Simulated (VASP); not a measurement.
Set up this calculation in VASP 6.6.1, as the native input.

```
Task                   : single point
Functional             : TPSS
Potentials or basis    : VASP PAW PBE potentials, release 64 (Ge_d, Se)
Cutoff                 : 560 eV
k mesh                 : 1 × 1 × 1
Occupations            : gaussian, width 0.03 eV
Spin                   : no spin polarisation
Tolerance level        : screening
Purpose                : forces
Further INCAR settings : ALGO = Normal; EDIFF = 1e-07; NELMDL = -8; ISIF = 0
```

The structure of GeSe lies in POSCAR:

```
GeSe
1.0
    9.0000000000      0.0000000000      0.0000000000
    0.0000000000      9.0000000000      0.0000000000
    0.0000000000      0.0000000000     12.0000000000
Ge Se
1 1
Direct
    0.5014444400      0.5023333300      0.4138904600
    0.5014444400      0.5023333300      0.5951095400
```

This cell differs from its parent crystal: last atom moved by 0.04 Å along z.

One way to write it, as run:

INCAR

```
METAGGA = TPSS
ISMEAR = 0
SIGMA = 0.03
LWAVE = F
LCHARG = F
ISIF = 0
PREC = Accurate
LASPH = T
LREAL = F
ALGO = Normal
EDIFF = 1E-7
NELM = 120
GGA_COMPAT = F
ENCUT = 560
EFERMI = MIDGAP
NELMDL = -8
LMIXTAU = T
```

KPOINTS

```
k-points
0
Gamma
  1 1 1
```

Potentials or basis: VASP PAW PBE potentials, release 64 (Ge_d, Se).

The run is started by

```sh
$ cat potpaw_PBE.64/Ge_d/POTCAR potpaw_PBE.64/Se/POTCAR > POTCAR
$ mpirun -np 1 vasp_gam > vasp.out
```

Results of the run:

- Largest force: 0.522 eV/Å
- Gap between the frontier levels: 3.38 eV

Caveat: the cell differs from its parent crystal (last atom moved by 0.04 Å along z); the PAW data sets were made with another functional, which shifts forces and pressure a little.

Wall time 3.5 min on 1 thread of Intel(R) Xeon(R) 6975P-C (Granite Rapids), on a shared host, peak memory 0.99 GiB.
